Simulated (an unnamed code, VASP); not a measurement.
# Li2Se: VASP beside the unnamed code

The input INCAR:

```
SYSTEM = Li2Se
PREC = Accurate
ENCUT = 750
EDIFF = 1E-6
ISMEAR = 0
SIGMA = 0.1
LREAL = .False.
LASPH = .True.
NELM = 120
ALGO = Normal
ISIF = 2
LWAVE = .False.
LCHARG = .False.
GGA = PE
NBANDS = 13
GGA_COMPAT = .False.
```

File KPOINTS:

```
regular mesh
0
Gamma
  6 6 6
  0 0 0
```

The input POSCAR:

```
Li2Se
1.0
    0.0000000000      2.4738382247      2.4738382247
    2.4738382247      0.0000000000      2.4738382247
    2.4738382247      2.4738382247      0.0000000000
Li Se
2 1
Direct
    0.2500000000      0.2500000000      0.2500000000
    0.7500000000      0.7500000000      0.7500000000
    0.0000000000      0.0000000000      0.0000000000
```

Input for the unnamed code:

```yaml
crystal:
  lattice:
    - [0.0, 2.4738382247, 2.4738382247]
    - [2.4738382247, 0.0, 2.4738382247]
    - [2.4738382247, 2.4738382247, 0.0]
  atoms:
    - { symbol: Li, position: [0.25, 0.25, 0.25] }
    - { symbol: Li, position: [0.75, 0.75, 0.75] }
    - { symbol: Se, position: [0.0, 0.0, 0.0] }
basis:
  ecutwfc: 420
kpoints:
  mp_grid: { grid: [6, 6, 6] }
hamiltonian:
  xc: pbe
scf:
  occupations: { method: gaussian, width: 0.1 }
output:
  forces: true
  stress: true
  eigenvalues: true
```

Change from the starting cell: O replaced by Se, lengths x 1.101, strained.

Alike in both runs: task single point; functional PBE; k mesh 6 × 6 × 6; occupations gaussian, width 0.1 eV; no spin polarisation.

```csv
,VASP,unnamed code
version,VASP 6.6.1,unnamed code
potentials or method,"VASP PAW PBE potentials, release 64 (Li_sv, Se)","scalar-relativistic, plane waves, PAW"
plane-wave cutoff (eV),750,420
valence electrons in the cell,12,22
```

```csv
,VASP,unnamed code,unnamed code less VASP
gap on the k mesh at the Fermi level (eV),1.89,1.91,+0.028
least direct gap on the mesh (eV),5.12,5.14,+0.021
pressure (GPa),61.1,60.3,-0.77
```

Both programs put the cell under a high pressure, so it lies far from rest at this level. VASP's potentials hold 12 valence electrons a cell and the unnamed code's 22, so a difference there can come from the potentials and not from the codes.
